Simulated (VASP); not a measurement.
# Rh6N in VASP: single point with PBE+D3(BJ)

Aim: the single point of Rh6N with PBE+D3(BJ).

All numbers are computed with VASP 6.6.1; they aren't measurements. Logs are shortened: lines on timing, memory, paths and dates and some standing lists are left out, and cuts for length are marked.

### 1 The cell of the first run

The cell holds a slab with vacuum, 14 atoms: a = 5.365 Å, b = 5.365 Å, c = 22.487 Å, α = 90.00°, β = 90.00°, γ = 90.00°.

### 2 Single point, PBE+D3(BJ)

INCAR reads:

```
PREC = Accurate
ENCUT = 520
EDIFF = 1E-7
ISMEAR = 0
SIGMA = 0.1
LREAL = False
LASPH = True
NELM = 80
ALGO = Normal
ISIF = 2
LWAVE = False
LCHARG = True
LDIPOL = True
IDIPOL = 3
DIPOL = 0.5 0.5 0.295
GGA = PE
IVDW = 12
LELF = True
LVHAR = True
LVACPOTAV = True
NBANDS = 108
```

KPOINTS reads:

```
regular mesh
0
Gamma
  5 5 1
```

POSCAR reads:

```
Rh6N
1.0
    5.3650160441      0.0000000000      0.0000000000
    0.0000000000      5.3650160441      0.0000000000
    0.0000000000      0.0000000000     22.4874012803
Rh N
12 2
Direct
    0.2500000000      0.2500000000      0.1778773790
    0.2500000000      0.7500000000      0.1778773790
    0.7500000000      0.2500000000      0.1778773790
    0.7500000000      0.7500000000      0.1778773790
    0.0000000000      0.0000000000      0.2598726471
    0.0000000000      0.5000000000      0.2598726471
    0.5000000000      0.0000000000      0.2598726471
    0.5000000000      0.5000000000      0.2598726471
    0.2500000000      0.2500000000      0.3418536977
    0.2500000000      0.7500000000      0.3418536977
    0.7500000000      0.2500000000      0.3418536977
    0.7500000000      0.7500000000      0.3418536977
    0.2500000000      0.5000000000      0.4797086665
    0.2500000000      0.5000000000      0.5286249457
```

Potentials or basis: VASP PAW PBE potentials, release 64 (Rh_pv, N).

The run is started by

```sh
$ cat potpaw_PBE.64/Rh_pv/POTCAR potpaw_PBE.64/N/POTCAR > POTCAR
$ mpirun -np 1 vasp_std > vasp.out
```

OUTCAR:

```text
PREC = Accurate
   ENCUT = 520
   EDIFF = 1E-7
   ISMEAR = 0
   LREAL = False
   LASPH = True
   NELM = 80
   ISIF = 2
   GGA = PE
   IVDW = 12
 IVDW          = 12

 ion  position               nearest neighbor table
   1  0.250  0.250  0.178-   5 2.65   6 2.65   7 2.65   8 2.65   2 2.68   3 2.68   2 2.68   3 2.68

   2  0.250  0.750  0.178-   5 2.65   6 2.65   7 2.65   8 2.65   1 2.68   4 2.68   1 2.68   4 2.68

   3  0.750  0.250  0.178-   5 2.65   6 2.65   7 2.65   8 2.65   1 2.68   4 2.68   4 2.68   1 2.68
[... 15 lines left out ...]
  11  0.750  0.250  0.342-   5 2.65   6 2.65   7 2.65   8 2.65   9 2.68  12 2.68  12 2.68   9 2.68

  12  0.750  0.750  0.342-   5 2.65   6 2.65   7 2.65   8 2.65  10 2.68  11 2.68  11 2.68  10 2.68

  13  0.250  0.500  0.480-  14 1.10
  14  0.250  0.500  0.529-  13 1.10

  LATTYP: Found a simple tetragonal cell.
 ALAT       =     5.3650160441
 C/A-ratio  =     4.1914881699

  Lattice vectors:

 A1 = (   5.3650160441,   0.0000000000,   0.0000000000)
 A2 = (   0.0000000000,   5.3650160441,   0.0000000000)
 A3 = (   0.0000000000,   0.0000000000,  22.4874012803)

Analysis of symmetry for initial positions (statically):
=====================================================================
 Subroutine PRICEL returns:
 Original cell was already a primitive cell.

 Routine SETGRP: Setting up the symmetry group for a
 simple tetragonal supercell.

 Subroutine GETGRP returns: Found  4 space group operations
 (whereof  2 operations were pure point group operations)
 out of a pool of 16 trial point group operations.

The static configuration has the point symmetry C_1h.
 The point group associated with its full space group is C_2v.

Analysis of symmetry for dynamics (positions and initial velocities):
=====================================================================
 Subroutine PRICEL returns:
 Original cell was already a primitive cell.

 Routine SETGRP: Setting up the symmetry group for a
 simple tetragonal supercell.

 Subroutine GETGRP returns: Found  4 space group operations
 (whereof  2 operations were pure point group operations)
 out of a pool of 16 trial point group operations.

The dynamic configuration has the point symmetry C_1h.
 The point group associated with its full space group is C_2v.

 Subroutine INISYM returns: Found  4 space group operations
 (whereof  2 operations are pure point group operations),
 and found     1 'primitive' translations

----------------------------------------------------------------------------------------

                                     Primitive cell

  volume of cell :     647.2638

  direct lattice vectors                    reciprocal lattice vectors
     5.365016044  0.000000000  0.000000000     0.186392732  0.000000000  0.000000000
     0.000000000  5.365016044  0.000000000     0.000000000  0.186392732  0.000000000
     0.000000000  0.000000000 22.487401280     0.000000000  0.000000000  0.044469345

  length of vectors
     5.365016044  5.365016044 22.487401280     0.186392732  0.186392732  0.044469345

  position of ions in fractional coordinates (direct lattice)
     0.250000000  0.250000000  0.177877379
     0.250000000  0.750000000  0.177877379
     0.750000000  0.250000000  0.177877379
     0.750000000  0.750000000  0.177877379
     0.000000000  0.000000000  0.259872647
     0.000000000  0.500000000  0.259872647
     0.500000000  0.000000000  0.259872647
     0.500000000  0.500000000  0.259872647
     0.250000000  0.250000000  0.341853698
     0.250000000  0.750000000  0.341853698
     0.750000000  0.250000000  0.341853698
     0.750000000  0.750000000  0.341853698
     0.250000000  0.500000000  0.479708667
     0.250000000  0.500000000  0.528624946

  ion indices of the primitive-cell ions
   primitive index   ion index
                 1           1
                 2           2
                 3           3
                 4           4
                 5           5
                 6           6
                 7           7
                 8           8
                 9           9
                10          10
                11          11
                12          12
                13          13
                14          14

----------------------------------------------------------------------------------------

 KPOINTS: regular mesh

Automatic generation of k-mesh.
 Grid dimensions read from file:
 generate k-points for:    5    5    1

 Generating k-lattice:

  Cartesian coordinates                     Fractional coordinates (reciprocal lattice)
     0.037278546  0.000000000  0.000000000     0.200000000  0.000000000  0.000000000
     0.000000000  0.037278546  0.000000000     0.000000000  0.200000000  0.000000000
     0.000000000  0.000000000  0.044469345     0.000000000  0.000000000  1.000000000

  Length of vectors
     0.037278546  0.037278546  0.044469345

  Shift w.r.t. Gamma in fractional coordinates (k-lattice)
     0.000000000  0.000000000  0.000000000

 Subroutine IBZKPT returns following result:
 ===========================================

 Found      9 irreducible k-points:

 Following reciprocal coordinates:
            Coordinates               Weight
  0.000000  0.000000  0.000000      1.000000
  0.200000  0.000000  0.000000      2.000000
  0.000000  0.200000  0.000000      2.000000
  0.400000  0.000000  0.000000      2.000000
  0.000000  0.400000  0.000000      2.000000
  0.200000  0.200000  0.000000      4.000000
  0.400000  0.200000  0.000000      4.000000
 -0.200000  0.400000  0.000000      4.000000
  0.400000  0.400000  0.000000      4.000000
   k-points           NKPTS =      9   k-points in BZ     NKDIM =      9   number of bands    NBANDS=    108
   number of dos      NEDOS =    301   number of ions     NIONS =     14
   total plane-waves  NPLWV = 268800
   dimension x,y,z NGX =    40 NGY =   40 NGZ =  168
   dimension x,y,z NGXF=    80 NGYF=   80 NGZF=  336
   ions per type =              12   2
   NGX,Y,Z   is equivalent  to a cutoff of  12.39, 12.39, 12.42 a.u.
   NGXF,Y,Z  is equivalent  to a cutoff of  24.79, 24.79, 24.84 a.u.
 SYSTEM =  unknown system
   PREC   = accura    normal or accurate (medium, high low for compatibility)
   ISTART =      0    job   : 0-new  1-cont  2-samecut
   ICHARG =      2    charge: 1-file 2-atom 10-const
   ISPIN  =      1    spin polarized calculation?
   LNONCOLLINEAR =      F non collinear calculations
   LSORBIT =      F    spin-orbit coupling
   LASPH  =      T    aspherical Exc in radial PAW
   ENCUT  =  520.0 eV  38.22 Ry    6.18 a.u.   9.98  9.98 41.81*2*pi/ulx,y,z
   NELM   =     80;   NELMIN=  2; NELMDL= -5     # of ELM steps
   EDIFF  = 0.1E-06   stopping-criterion for ELM
   LREAL  =      F    real-space projection
   EDIFFG = 0.1E-05   stopping-criterion for IOM
   NSW    =      0    number of steps for IOM
   IBRION =     -1    ionic relax: 0-MD 1-quasi-New 2-CG
   NFREE  =      0    steps in history (QN), initial steepest desc. (CG)
   ISIF   =      2    stress and relaxation
   ISYM   =      2    0-nonsym 1-usesym 2-fastsym
   POTIM  = 0.5000    time-step for ionic-motion
   TEBEG  =    0.0;   TEEND  =   0.0 temperature during run
   PSTRESS=    0.0 pullay stress
   NELECT =     190.0000    total number of electrons
   NUPDOWN=      -1.0000    fix difference up-down
   EMIN   =  10.00;   EMAX   =-10.00  energy-range for DOS
   EFERMI =   0.00;   METHOD = LEGACY
   ISMEAR =     0;   SIGMA  =   0.10  broadening in eV -4-tet -1-fermi 0-gaus
   EFERMI_NEDOS =   21; number of points for ismear=-14 and -15
   IALGO  =     38    algorithm
   IMIX   =      4    mixing-type and parameters
     AMIX     =   0.40;   BMIX     =  1.00
     AMIX_MAG =   1.60;   BMIX_MAG =  1.00
  volume/ion in A,a.u.               =      46.23       312.00
  Fermi-wavevector in a.u.,A,eV,Ry     =   1.088008  2.056038 16.106064  1.183762
  Thomas-Fermi vector in A             =   2.224180
   LORBIT       =      0    0 simple, 1 ext, 2 COOP (PROOUT), +10 PAW based schemes
   GGA     = PE    functional components
   LHFCALC =     F    Hartree Fock is set to
   AEXX    =    0.0000 exact exchange contribution
   IVDW    =    12    specifies the selected vdW correction
   LEPSILON=     F    determine dielectric tensor
   LRPA    =     F    only Hartree local field effects (RPA)
 non-spin polarized calculation
 Gauss-broadening in eV      SIGMA  =   0.10
  energy-cutoff  :      520.00
  volume of cell :      647.26
 maximum number of plane-waves:     17455
   NGX = 19   NGY = 19   NGZ = 83

 dipolmoment           0.000000      0.000000      0.068919 electrons x Angstroem

 number of electron     190.0000010 magnetization

 dipolmoment           0.000000      0.000000     -0.024807 electrons x Angstroem

 Free energy of the ion-electron system (eV)
  ---------------------------------------------------
  ext. energy  EPLUGINS =         0.00000000
  ---------------------------------------------------
  free energy    TOTEN  =       -95.36785986 eV

  energy without entropy =      -95.26660083  energy(sigma->0) =      -95.31723034

 E-fermi :  -0.3003     XC(G=0):  -4.9219

 val. band max:       -0.3026397724   @ k =   0.2000   0.0000   0.0000
 cond. band min:      -0.2922852070   @ k =   0.2000   0.0000   0.0000
 fundamental gap:      0.0103545654
 Fermi energy:        -0.3002569158

 k-point     1 :       0.0000    0.0000    0.0000
  band No.  band energies     occupation
      1     -47.3868      2.00000
      2     -47.3865      2.00000
      3     -47.3283      2.00000
      4     -47.3275      2.00000
      5     -47.1983      2.00000
      6     -47.1833      2.00000
[... 979 lines left out ...]
    106       0.6961      0.00000
    107       1.4835      0.00000
 [bands above 107 left out]

------------------------ aborting loop because EDIFF is reached ----------------------------------------

 Edisp (eV)   -4.97470

 E8    (eV) :    -2.3244

  FORCE on cell =-STRESS in cart. coord.  units (eV):
  Direction    XX          YY          ZZ          XY          YZ          ZX
  --------------------------------------------------------------------------------------
  -------------------------------------------------------------------------------------
  Total      -8.16095    -8.09935     1.90203     0.00000     0.00000     0.00000
  in kB     -20.20087   -20.04839     4.70810     0.00000     0.00000     0.00000
  external pressure =      -11.85 kB  Pullay stress =        0.00 kB

 VOLUME and BASIS-vectors are now :
 -----------------------------------------------------------------------------
  energy-cutoff  :      520.00
  volume of cell :      647.26
      direct lattice vectors                 reciprocal lattice vectors
     5.365016044  0.000000000  0.000000000     0.186392732  0.000000000  0.000000000
     0.000000000  5.365016044  0.000000000     0.000000000  0.186392732  0.000000000
     0.000000000  0.000000000 22.487401280     0.000000000  0.000000000  0.044469345

 POSITION                                       TOTAL-FORCE (eV/Angst)
 -----------------------------------------------------------------------------------
      1.34125      1.34125      4.00000        -0.000000      0.002309      0.021234
      1.34125      4.02376      4.00000        -0.000000     -0.002309      0.021234
      4.02376      1.34125      4.00000        -0.000000     -0.010802      0.021619
      4.02376      4.02376      4.00000        -0.000000      0.010802      0.021619
      0.00000      0.00000      5.84386         0.015196      0.000000     -0.007110
      0.00000      2.68251      5.84386        -0.016111      0.000000     -0.015094
      2.68251      0.00000      5.84386        -0.015196      0.000000     -0.007110
      2.68251      2.68251      5.84386         0.016111      0.000000     -0.015094
      1.34125      1.34125      7.68740        -0.000000     -0.049640      0.001253
      1.34125      4.02376      7.68740        -0.000000      0.049640      0.001253
      4.02376      1.34125      7.68740        -0.000000      0.007586     -0.011939
      4.02376      4.02376      7.68740        -0.000000     -0.007586     -0.011939
      1.34125      2.68251     10.78740        -0.000000      0.000000     -2.210512
      1.34125      2.68251     11.88740        -0.000000      0.000000      2.190587
 -----------------------------------------------------------------------------------
    total drift:                               -0.000000     -0.000000     -0.000456

  FREE ENERGIE OF THE ION-ELECTRON SYSTEM (eV)
  ---------------------------------------------------
  free  energy   TOTEN  =      -100.3425580094 eV

  energy  without entropy=     -100.2412989798  energy(sigma->0) =     -100.29192849

 vacuum level on the upper side and lower side of the slab         4.477         4.633
```

Wall time 58 min (1 thread of Intel Xeon 8259CL, shared host); peak memory 0.83 GiB.

What came out:

```yaml
Free_energy: -100.3426 eV
Largest_force: 2.211 eV/Å
Band_gap_on_the_k_mesh: zero (bands 95 and 96 overlap by 0.70 eV)
Dispersion_energy_per_atom: -0.355 eV
```

Forces on the atoms (eV/Å):
```
Rh   0.000  0.002  0.021
Rh   0.000 -0.002  0.021
Rh   0.000 -0.011  0.022
Rh   0.000  0.011  0.022
Rh   0.015  0.000 -0.007
Rh  -0.016  0.000 -0.015
Rh  -0.015  0.000 -0.007
Rh   0.016  0.000 -0.015
Rh   0.000 -0.050  0.001
Rh   0.000  0.050  0.001
Rh   0.000  0.008 -0.012
Rh   0.000 -0.008 -0.012
N    0.000  0.000 -2.211
N    0.000  0.000  2.191
```

Levels at points of the mesh, in eV from the Fermi level:
| k point | band 91 | band 92 | band 93 | band 94 | band 95 | band 96 | band 97 | band 98 | band 99 | band 100 |
| --- | --- | --- | --- | --- | --- | --- | --- | --- | --- | --- |
| (0.00, 0.00, 0.00) | 0.13 | 0.26 | 0.31 | 0.33 | 0.33 | 0.42 | 0.56 | 0.56 | 0.68 | 0.70 |

Caveat: the standard files for N, O and F lose accuracy on very short bonds.
